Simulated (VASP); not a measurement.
# H23C2NO10 in VASP: a series of runs

Runs on H23C2NO10. Level: PBE. Tasks: single point.

All numbers are computed with VASP 6.6.1; they aren't measurements. Logs are shortened: lines on timing, memory, paths and dates and some standing lists are left out, and cuts for length are marked.

### 1 The cell of the first run

The cell holds a disordered packing, 36 atoms: a = 7.287 Å, b = 7.287 Å, c = 7.287 Å, α = 90.00°, β = 90.00°, γ = 90.00°.

### 2 Single point, PBE

The input, INCAR:

```
PREC     = Accurate       # precision mode
ENCUT    = 520            # plane-wave cutoff, eV
EDIFF    = 1E-6           # SCF threshold, eV
ISMEAR   = -1             # smearing method
SIGMA    = 0.02           # smearing width, eV
LREAL    = Auto         
LASPH    = True           # aspherical terms in the spheres
NELM     = 120            # most SCF steps
ALGO     = Normal         # electronic algorithm
ISIF     = 2              # what is computed and relaxed
LWAVE    = False          # write WAVECAR
LCHARG   = False          # write CHGCAR
GGA      = PE             # functional
NBANDS   = 72             # bands
GGA_COMPAT= False
```

The input, KPOINTS:

```
Automatic mesh
0
Gamma
  1 1 1
```

The input, POSCAR:

```
H23C2NO10
1.0
    7.2873620000      0.0000000000      0.0000000000
    0.0000000000      7.2873620000      0.0000000000
    0.0000000000      0.0000000000      7.2873620000
O H C N
10 23 2 1
Direct
    0.7368921703      0.2361485542      0.6113734984
    0.7386760806      0.9535823800      0.3747858278
    0.5887178378      0.3702162730      0.1708574378
    0.2531505914      0.1716807811      0.1676463993
    0.1704183215      0.3685695866      0.5971708281
    0.8465752079      0.1332169309      0.0456132137
    0.7883373984      0.5984607324      0.3936678321
    0.1484487802      0.6798207637      0.1104377688
    0.4566398650      0.3388606192      0.8385338892
    0.4862802205      0.8670627313      0.0814011984
    0.8062862803      0.1772657925      0.7050287882
    0.7094748415      0.1368396410      0.5144660029
    0.8229452578      0.9939673643      0.2763414251
    0.7760970294      0.8323039256      0.4265603932
    0.5169223102      0.4207969907      0.0703272323
    0.5137387164      0.3189631584      0.2667494767
    0.3129253082      0.2154551949      0.0619291316
    0.3129115858      0.0575242454      0.1820274607
    0.1986041039      0.3868615282      0.4693879623
    0.1426853778      0.2318397247      0.6051160900
    0.7560623446      0.2305086532      0.0643442716
    0.9773083868      0.1849091619      0.0616684062
    0.8884970995      0.5486484684      0.4737791261
    0.7076634865      0.5023216906      0.3409738668
    0.2109679744      0.7983547407      0.0828694938
    0.0407143216      0.7204801957      0.1910293464
    0.3393546252      0.3352241867      0.7695651732
    0.5483877431      0.2892816358      0.7471153485
    0.5549882111      0.9231872933     -0.0185252222
    0.5810470236      0.8666098926      0.1768952880
    0.3082048072      0.7565014610      0.4783349585
    0.4387733174      0.8121869066      0.6809459994
    0.2876761165      0.6181660799      0.6888089270
    0.3080538609      0.7593831622      0.6273051894
    0.1714337781      0.8752687186      0.6977147560
    0.0677337012      0.9845538070      0.7478151902
```

Potentials or basis: VASP PAW PBE potentials, release 64 (O, H, C, N).

Started as:

```sh
> cat potpaw_PBE.64/O/POTCAR potpaw_PBE.64/H/POTCAR potpaw_PBE.64/C/POTCAR potpaw_PBE.64/N/POTCAR > POTCAR
> mpirun -np 1 vasp_gam > vasp.out
```

OUTCAR:

```text
PREC = Accurate
   ENCUT = 520
   EDIFF = 1E-6
   ISMEAR = -1
   LREAL = Auto
   LASPH = True
   NELM = 120
   ISIF = 2
   GGA = PE

 ion  position               nearest neighbor table
   1  0.737  0.236  0.611-  11 0.95  12 1.03
   2  0.739  0.954  0.375-  13 0.99  14 1.00
   3  0.589  0.370  0.171-  16 0.96  15 0.97
   4  0.253  0.172  0.168-  17 0.94  18 0.94
   5  0.170  0.369  0.597-  19 0.96  20 1.02
   6  0.847  0.133  0.046-  21 0.98  22 1.03
   7  0.788  0.598  0.394-  24 0.99  23 1.00
   8  0.148  0.680  0.110-  25 1.00  26 1.02
   9  0.457  0.339  0.839-  27 0.99  28 1.01
  10  0.486  0.867  0.081-  29 0.97  30 0.98
  11  0.806  0.177  0.705-   1 0.95
  12  0.709  0.137  0.514-   1 1.03
  13  0.823  0.994  0.276-   2 0.99
  14  0.776  0.832  0.427-   2 1.00
  15  0.517  0.421  0.070-   3 0.97
  16  0.514  0.319  0.267-   3 0.96
[... 15 lines left out ...]
  32  0.439  0.812  0.681-  34 1.10
  33  0.288  0.618  0.689-  34 1.13
  34  0.308  0.759  0.627-  31 1.09  32 1.10  33 1.13  35 1.40
  35  0.171  0.875  0.698-  36 1.16  34 1.40
  36  0.068  0.985  0.748-  35 1.16

  LATTYP: Found a simple cubic cell.
 ALAT       =     7.2873620000

  Lattice vectors:

 A1 = (   7.2873620000,   0.0000000000,   0.0000000000)
 A2 = (   0.0000000000,   7.2873620000,   0.0000000000)
 A3 = (   0.0000000000,   0.0000000000,   7.2873620000)

Analysis of symmetry for initial positions (statically):
=====================================================================
 Subroutine PRICEL returns:
 Original cell was already a primitive cell.

 Routine SETGRP: Setting up the symmetry group for a
 simple cubic supercell.

 Subroutine GETGRP returns: Found  1 space group operations
 (whereof  1 operations were pure point group operations)
 out of a pool of 48 trial point group operations.

The static configuration has the point symmetry C_1 .

Analysis of symmetry for dynamics (positions and initial velocities):
=====================================================================
 Subroutine PRICEL returns:
 Original cell was already a primitive cell.

 Routine SETGRP: Setting up the symmetry group for a
 simple cubic supercell.

 Subroutine GETGRP returns: Found  1 space group operations
 (whereof  1 operations were pure point group operations)
 out of a pool of 48 trial point group operations.

The dynamic configuration has the point symmetry C_1 .

[... 145 lines left out ...]
   NSW    =      0    number of steps for IOM
   IBRION =     -1    ionic relax: 0-MD 1-quasi-New 2-CG
   NFREE  =      0    steps in history (QN), initial steepest desc. (CG)
   ISIF   =      2    stress and relaxation
   ISYM   =      2    0-nonsym 1-usesym 2-fastsym
   POTIM  = 0.5000    time-step for ionic-motion
   TEBEG  =    0.0;   TEEND  =   0.0 temperature during run
   PSTRESS=    0.0 pullay stress
   NELECT =      96.0000    total number of electrons
   NUPDOWN=      -1.0000    fix difference up-down
   EMIN   =  10.00;   EMAX   =-10.00  energy-range for DOS
   EFERMI =   0.00;   METHOD = LEGACY
   ISMEAR =    -1;   SIGMA  =   0.02  broadening in eV -4-tet -1-fermi 0-gaus
   EFERMI_NEDOS =   21; number of points for ismear=-14 and -15
   IALGO  =     38    algorithm
   IMIX   =      4    mixing-type and parameters
     AMIX     =   0.40;   BMIX     =  1.00
     AMIX_MAG =   1.60;   BMIX_MAG =  1.00
  volume/ion in A,a.u.               =      10.75        72.54
  Fermi-wavevector in a.u.,A,eV,Ry     =   1.028636  1.943839 14.396206  1.058091
  Thomas-Fermi vector in A             =   2.162642
   LORBIT       =      0    0 simple, 1 ext, 2 COOP (PROOUT), +10 PAW based schemes
   GGA     = PE    functional components
   LHFCALC =     F    Hartree Fock is set to
   AEXX    =    0.0000 exact exchange contribution
   IVDW    =     0    specifies the selected vdW correction
   LEPSILON=     F    determine dielectric tensor
   LRPA    =     F    only Hartree local field effects (RPA)
 non-spin polarized calculation
  energy-cutoff  :      520.00
  volume of cell :      387.00
 maximum number of plane-waves:      5198
 NGX is ok and might be reduce to    54

 number of electron      96.0000025 magnetization

 Free energy of the ion-electron system (eV)
  ---------------------------------------------------
  ext. energy  EPLUGINS =         0.00000000
  ---------------------------------------------------
  free energy    TOTEN  =      -181.84149933 eV

  energy without entropy =     -181.84149933  energy(sigma->0) =     -181.84149933

 E-fermi :  -3.0517     XC(G=0):  -6.6859

 val. band max:       -3.5651104131   @ k =   0.0000   0.0000   0.0000
 cond. band min:       0.9683361877   @ k =   0.0000   0.0000   0.0000
 fundamental gap:      4.5334466008
 Fermi energy:        -3.0517440367

 k-point     1 :       0.0000    0.0000    0.0000
  band No.  band energies     occupation
      1     -22.8310      2.00000
      2     -22.6391      2.00000
      3     -22.4851      2.00000
      4     -22.3298      2.00000
      5     -22.0702      2.00000
      6     -21.6803      2.00000
[... 52 lines left out ...]
     59       5.5774      0.00000
     60       5.6963      0.00000
 [bands above 60 left out]

------------------------ aborting loop because EDIFF is reached ----------------------------------------

  FORCE on cell =-STRESS in cart. coord.  units (eV):
  Direction    XX          YY          ZZ          XY          YZ          ZX
  --------------------------------------------------------------------------------------
  -------------------------------------------------------------------------------------
  Total        0.8136932      2.6517146      0.5693632     -3.3369768     -0.1445722     -0.8566180
  in kB        3.3686835     10.9780784      2.3571595    -13.8150590     -0.5985279     -3.5463922
  external PRESSURE =       5.5679738 kB  Pullay stress =       0.0000000 kB

 VOLUME and BASIS-vectors are now :
 -----------------------------------------------------------------------------
  energy-cutoff  :      520.00
  volume of cell :      387.00
      direct lattice vectors                 reciprocal lattice vectors
     7.287362000  0.000000000  0.000000000     0.137223868  0.000000000  0.000000000
     0.000000000  7.287362000  0.000000000     0.000000000  0.137223868  0.000000000
     0.000000000  0.000000000  7.287362000     0.000000000  0.000000000  0.137223868

 POSITION                                       TOTAL-FORCE (eV/Angst)
 -----------------------------------------------------------------------------------
      5.37000      1.72090      4.45530        -1.551239     -0.032594     -1.593825
      5.38300      6.94910      2.73120        -0.203177      0.120790      0.055658
      4.29020      2.69790      1.24510         1.362636      0.462697      0.846184
      1.84480      1.25110      1.22170        -1.839776      0.860115      1.530671
      1.24190      2.68590      4.35180        -0.555355     -1.728395      0.465029
      6.16930      0.97080      0.33240         2.088119      0.011961      0.159938
[... 28 lines left out ...]
      1.24930      6.37840      5.08450        -0.179675      0.480597     -0.335860
      0.49360      7.17480      5.44960        -0.774273      0.838033      0.161328
 -----------------------------------------------------------------------------------
    total drift:                               -0.005074      0.013186      0.008066

  FREE ENERGIE OF THE ION-ELECTRON SYSTEM (eV)
  ---------------------------------------------------
  free  energy   TOTEN  =      -181.8414993293 eV

  energy  without entropy=     -181.8414993293  energy(sigma->0) =     -181.84149933
```

Run time: 62 s. Hardware: 1 thread of Intel Xeon (Emerald Rapids), shared host; peak memory 0.38 GiB.

What came out:

```
Free energy            : -181.8415 eV
Pressure               : 0.6 GPa
Largest force          : 2.543 eV/Å
Band gap on the k mesh : 4.53 eV
```

Forces on the atoms (eV/Å):
```
O   -1.551 -0.033 -1.594
O   -0.203  0.121  0.056
O    1.363  0.463  0.846
O   -1.840  0.860  1.531
O   -0.555 -1.728  0.465
O    2.088  0.012  0.160
O    1.350  0.234  0.937
O   -1.288  1.428  1.271
O   -0.422 -0.481 -0.406
O    0.168  0.141 -0.289
H    0.880 -0.764  0.852
H    0.764  0.531  1.062
H   -0.137  0.002 -0.036
H   -0.173  0.151 -0.662
H   -0.511 -0.060 -0.339
H   -0.778 -0.252 -0.209
H    0.871  0.988 -1.853
H    0.846 -1.764  0.232
H    0.201  0.019 -0.718
H   -0.124  1.337  0.031
H    0.040  0.431  0.467
H   -1.991 -0.684 -0.205
H   -1.414 -0.266 -0.779
H    0.594  0.068 -0.041
H   -0.181 -1.011  0.122
H    1.282 -0.823 -1.276
H    0.444  0.385  0.058
H    0.043  0.354  0.345
H   -0.100  0.099 -0.154
H    0.024 -0.014  0.573
H    0.042 -0.127 -0.338
H    0.223 -0.184 -0.252
H    0.252  0.733 -0.613
C    0.748 -1.482  0.933
C   -0.180  0.481 -0.336
N   -0.774  0.838  0.161
```

Stress tensor (GPa, compression positive):
```
 0.34 -1.38 -0.35
-1.38  1.10 -0.06
-0.35 -0.06  0.24
```

Caveat: the k points lie up to 0.86 Å⁻¹ apart; the atoms stand as in a frame of molecular dynamics.

### 3 Single point, PBE

The input, INCAR:

```
SYSTEM = H23C2NO10
PREC = Accurate
ENCUT = 520
EDIFF = 1E-6
ISMEAR = -1
SIGMA = 0.02
LREAL = Auto
LASPH = .TRUE.
NELM = 120
ALGO = Normal
ISIF = 2
LWAVE = .FALSE.
LCHARG = .TRUE.
GGA = PE
LELF = .TRUE.
LVHAR = .TRUE.
NBANDS = 72
GGA_COMPAT = .FALSE.
```

The input, KPOINTS:

```
regular mesh
0
G
  1 1 1
  0 0 0
```

The input, POSCAR:

```
H23C2NO10
1.0
    7.2873620000      0.0000000000      0.0000000000
    0.0000000000      7.2873620000      0.0000000000
    0.0000000000      0.0000000000      7.2873620000
O H C N
10 23 2 1
Direct
    0.6404237912      0.2583102088      0.6388319943
    0.5796885073      1.0075525272      0.3794239946
    0.6700504243      0.4866781697      0.1110141091
    0.3429910577      0.2425157416      0.1924564746
    0.1148563774      0.2767805414      0.4886541934
    0.8755157216      0.1688402470      0.2082372194
    0.7723370954      0.7282882338      0.5530259098
    0.0987874625      0.5928345538      0.0406868768
    0.4685783415      0.5165380833      0.8031164089
    0.3965769781      0.8608876573      0.0458602166
    0.7377292359      0.3151346125      0.5654446698
    0.5962651505      0.1601539762      0.5517222830
    0.6904418910      1.0759997925      0.3300371245
    0.6531032766      0.9221718367      0.4628423838
    0.6390652749      0.5342811294     -0.0110190766
    0.5621375746      0.3963848646      0.1354811247
    0.2437095893      0.2982286320      0.1258891764
    0.3455983112      0.1161737265      0.1480645534
    0.2269682774      0.2487457052      0.4251607097
    0.0969074955      0.1797907116      0.5758050718
    0.8337859434      0.2868390509      0.1613752686
    0.9752363064      0.1830703621      0.2995322587
    0.8841608253      0.7840971808      0.5885394468
    0.8002072629      0.6584550074      0.4422999708
    0.1402976825      0.7172691572      0.0121854795
   -0.0312870419      0.6093700299      0.0610234540
    0.3505520928      0.4905341604      0.8688466416
    0.5222328738      0.3977159362      0.7530296972
    0.4769215527      0.8422389336     -0.0588141498
    0.4840709162      0.8794677690      0.1486820608
    0.2401829359      0.6833474171      0.3052133269
    0.4470479167      0.6834023066      0.4791171346
    0.2518057975      0.5447924777      0.5002084431
    0.2987363603      0.6798893756      0.4489278836
    0.1968888056      0.8136140348      0.5643194341
    0.1013947159      0.9071458231      0.6494805665
```

Potentials or basis: VASP PAW PBE potentials, release 64 (O, H, C, N).

Started as:

```sh
> cat potpaw_PBE.64/O/POTCAR potpaw_PBE.64/H/POTCAR potpaw_PBE.64/C/POTCAR potpaw_PBE.64/N/POTCAR > POTCAR
> mpirun -np 1 vasp_gam > vasp.out
```

Wall time 85 s (1 thread of Intel Xeon (Emerald Rapids), shared host); peak memory 0.37 GiB.

Results (log left out):

| Property | Result |
| --- | --- |
| Free energy | -182.2241 eV |
| Pressure | 0.4 GPa |
| Largest force | 3.250 eV/Å |
| Band gap on the k mesh | 4.46 eV |

Forces on the atoms (eV/Å):
```
O    0.461 -0.482 -0.627
O    1.548 -0.315  0.791
O   -0.874 -1.410  1.076
O    0.477  0.120  0.238
O   -0.950  0.855  0.003
O    0.019 -1.104  0.301
O   -1.788 -0.737 -0.721
O    0.168  0.244 -0.016
O   -0.964 -0.202  0.652
O    0.398  0.489  0.505
H   -0.131  0.124  0.437
H   -0.231  0.337  0.332
H   -0.437 -0.052 -0.729
H   -0.847 -0.213 -0.635
H   -0.465 -0.160 -0.340
H    1.408  1.355 -0.298
H   -0.588  0.509 -0.387
H    0.185 -0.323 -0.233
H    0.968 -0.217 -0.673
H   -0.038 -0.814  0.791
H    0.009  0.623 -0.039
H   -0.288  0.675 -0.122
H    1.612  0.766  0.664
H   -0.066  0.008  0.005
H    0.411 -0.076 -0.007
H   -0.513 -0.340  0.005
H    1.093  0.124 -0.673
H   -0.407  0.560 -0.039
H   -0.092 -0.103 -0.273
H   -0.313 -0.155 -0.043
H    1.016  0.298  0.683
H   -0.262  0.231 -0.569
H    0.020  0.027  0.125
C   -1.515  0.217  0.746
C    1.767 -2.025 -1.828
N   -0.789  1.165  0.896
```

Stress tensor (GPa, compression positive):
```
 0.14 -0.43 -0.11
-0.43  0.56 -0.33
-0.11 -0.33  0.36
```

Levels at points of the mesh, in eV from the valence-band top:
| k point | band 44 | band 45 | band 46 | band 47 | band 48 | band 49 | band 50 | band 51 | band 52 | band 53 |
| --- | --- | --- | --- | --- | --- | --- | --- | --- | --- | --- |
| (0.00, 0.00, 0.00) | -0.79 | -0.63 | -0.60 | -0.44 | 0.00 | 4.46 | 5.74 | 5.98 | 6.96 | 7.06 |

Caveat: the k points lie up to 0.86 Å⁻¹ apart.

### 4 Single point, PBE

The input, INCAR:

```
SYSTEM = H23C2NO10
PREC = Accurate
ENCUT = 520
EDIFF = 1E-6
ISMEAR = -1
SIGMA = 0.02
LREAL = Auto
LASPH = .True.
NELM = 120
ALGO = Normal
ISIF = 2
LWAVE = .False.
LCHARG = .False.
GGA = PE
NBANDS = 72
GGA_COMPAT = .False.
```

The input, KPOINTS:

```
Automatic mesh
0
Gamma
  1 1 1
  0 0 0
```

The input, POSCAR:

```
H23C2NO10
1.0
    7.2873620000      0.0000000000      0.0000000000
    0.0000000000      7.2873620000      0.0000000000
    0.0000000000      0.0000000000      7.2873620000
O H C N
10 23 2 1
Direct
    0.7384839672      0.2562518508      0.6379949288
    0.6851587721      0.9889312484      0.3640960885
    0.6269484074      0.4235414681      0.1931974835
    0.2434351416      0.1903981166      0.1373748141
    0.1621299999      0.3103043323      0.6041966901
    0.9007237461      0.1324484772      0.1208118932
    0.7790198977      0.6594979088      0.4403376695
    0.1429323807      0.6007112039      0.1241327108
    0.4506706268      0.3726039683      0.8605720424
    0.4409963441      0.8828023090      0.0934906212
    0.8507605358      0.2599294505      0.7028332063
    0.7357943794      0.1616908835      0.5399621976
    0.7714314178      1.0331036114      0.2639638322
    0.7311287679      0.8689701431      0.4082135621
    0.5713178514      0.4337234791      0.0692980533
    0.5740486063      0.3210489612      0.2536034302
    0.2881838449      0.2543307167      0.0345941371
    0.3246305042      0.0841182310      0.1425893211
    0.1303901192      0.2902696476      0.4734909560
    0.1736705271      0.1824940218      0.6472026503
    0.8493471300      0.2478674725      0.1521538247
    1.0447401954      0.1550080811      0.1013535488
    0.8913925231      0.5970884938      0.4416001291
    0.6811106680      0.5843403964      0.3869987521
    0.2670239244      0.6732065732      0.1243385467
    0.0712466322      0.6996358902      0.0768728108
    0.3600617068      0.4266152827      0.7769066502
    0.5504049339      0.3333304974      0.7785396142
    0.5182945488      0.8887989920     -0.0129402107
    0.5310289238      0.8991319493      0.1948304476
    0.3089183713      0.7360413823      0.3861205193
    0.4386086488      0.7158145842      0.5921484345
    0.2342823096      0.5666934070      0.5491973639
    0.2976111246      0.7080888804      0.5315366521
    0.1886416511      0.8332919375      0.6271405208
    0.1012986592      0.9465016284      0.6961229592
```

Started as:

```sh
> cat potpaw_PBE.64/O/POTCAR potpaw_PBE.64/H/POTCAR potpaw_PBE.64/C/POTCAR potpaw_PBE.64/N/POTCAR > POTCAR
> mpirun -np 1 vasp_gam > vasp.out
```

It took 57 s on 1 thread of Intel Xeon 8481C, shared host; peak memory 0.37 GiB.

The run converged. Its results:

```yaml
Free_energy: -182.2131 eV
Pressure: 1.9 GPa
Largest_force: 2.899 eV/Å
Band_gap_on_the_k_mesh: 4.52 eV
```

Forces on the atoms (eV/Å):
```
O   -1.881  0.360 -0.617
O   -0.668  0.795 -0.360
O    0.737  1.119 -0.473
O   -0.683 -0.393  1.635
O   -0.176  0.008 -1.024
O    1.553 -1.043 -0.818
O   -1.756  1.322  0.620
O    2.725  0.946  0.286
O   -0.304  0.457  0.081
O   -0.197 -0.319  0.605
H    1.367 -0.324  0.346
H    0.195 -0.176  0.374
H    0.353 -0.310  0.307
H    0.425 -0.301 -0.011
H   -0.225 -0.234  0.259
H   -0.817 -1.011  0.374
H    0.855  1.391 -1.691
H    0.061 -0.768 -0.187
H    0.240  0.239  0.500
H   -0.155 -0.173  0.319
H   -0.511  1.590  0.055
H   -1.527 -0.383  0.747
H    1.277 -1.150 -0.196
H    0.670 -0.463 -0.395
H   -1.660 -1.416 -0.098
H   -1.137  0.597 -0.447
H    0.053 -0.226  0.239
H    0.501 -0.436 -0.370
H    0.261  0.020 -0.771
H    0.226  0.201  0.468
H   -0.207  0.184 -0.305
H   -0.471 -0.400 -0.249
H    0.679  0.533 -0.081
C    1.011 -1.658  0.502
C   -0.137  0.712 -0.417
N   -0.677  0.708  0.791
```

Stress tensor (GPa, compression positive):
```
 1.34 -2.38 -0.36
-2.38  3.38 -0.39
-0.36 -0.39  1.06
```

Levels at points of the mesh, in eV from the valence-band top:
| k point | band 45 | band 46 | band 47 | band 48 | band 49 | band 50 | band 51 | band 52 |
| --- | --- | --- | --- | --- | --- | --- | --- | --- |
| (0.00, 0.00, 0.00) | -0.60 | -0.43 | -0.29 | 0.00 | 4.52 | 5.75 | 5.92 | 6.85 |

Caveat: the k points lie up to 0.86 Å⁻¹ apart; the atoms stand as in a frame of molecular dynamics.

(Part 1 of 2 ends here.)
